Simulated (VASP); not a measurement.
A run of VASP 6.6.1:

The input POSCAR:

```
FeO
1.0
    0.0000000000      2.1409337923      2.1409337923
    2.1409337923      0.0000000000      2.1409337923
    2.1409337923      2.1409337923      0.0000000000
Fe O
1 1
Direct
    0.0000000000      0.0000000000      0.0000000000
    0.5000000000      0.5000000000      0.5000000000
```

File INCAR.step1:

```
ALGO     = Normal         # electronic algorithm
EDIFF    = 1E-5           # SCF threshold, eV
ENCUT    = 520            # plane-wave cutoff, eV
GGA      = PE             # functional
ISIF     = 2              # what is computed and relaxed
ISMEAR   = -1             # smearing method
ISPIN    = 2              # spin polarisation
LASPH    = True           # aspherical terms in the spheres
LMAXMIX  = 4              # l up to which the mixer works
LORBIT   = 11             # projections on sites
LREAL    = False          # projectors in reciprocal space
LWAVE    = True           # write WAVECAR
MAGMOM   = 3 0            # initial moments
NBANDS   = 18             # bands
NELM     = 150            # most SCF steps
PREC     = Accurate       # precision mode
SIGMA    = 0.05           # smearing width, eV
```

The input INCAR.step2:

```
ALGO     = Normal         # electronic algorithm
EDIFF    = 1E-6           # SCF threshold, eV
ENCUT    = 520            # plane-wave cutoff, eV
GGA      = PE             # functional
HFSCREEN = 0.2079         # screening, 1/A
ISIF     = 2              # what is computed and relaxed
ISMEAR   = -1             # smearing method
ISPIN    = 2              # spin polarisation
ISTART   = 1            
LASPH    = True           # aspherical terms in the spheres
LCHARG   = True           # write CHGCAR
LELF     = True           # ELF
LHFCALC  = True           # exact exchange
LMAXMIX  = 4              # l up to which the mixer works
LORBIT   = 11             # projections on sites
LREAL    = False          # projectors in reciprocal space
LVHAR    = True         
LWAVE    = False          # write WAVECAR
MAGMOM   = 3 0            # initial moments
NBANDS   = 18             # bands
NELM     = 150            # most SCF steps
PREC     = Accurate       # precision mode
PRECFOCK = Normal       
SIGMA    = 0.05           # smearing width, eV
```

File KPOINTS:

```
k-points
0
Gamma
  6 6 6
```

Potentials or basis: VASP PAW PBE potentials, release 64 (Fe, O).

Launch:

```console
$ cat potpaw_PBE.64/Fe/POTCAR potpaw_PBE.64/O/POTCAR > POTCAR
$ cp INCAR.step1 INCAR
$ mpirun -np 1 vasp_std > vasp.out
$ cp INCAR.step2 INCAR
$ mpirun -np 1 vasp_std > vasp.out
```

Hardware: 1 thread of AMD EPYC 7R43 64-Core Processor (Zen 3), with other jobs on the host.

Estimate the wall time of this run.

It took 61 min on 1 thread of AMD EPYC 7R43 64-Core Processor (Zen 3), with other jobs on the host, peak memory 0.23 GiB. Counts: k points 16.
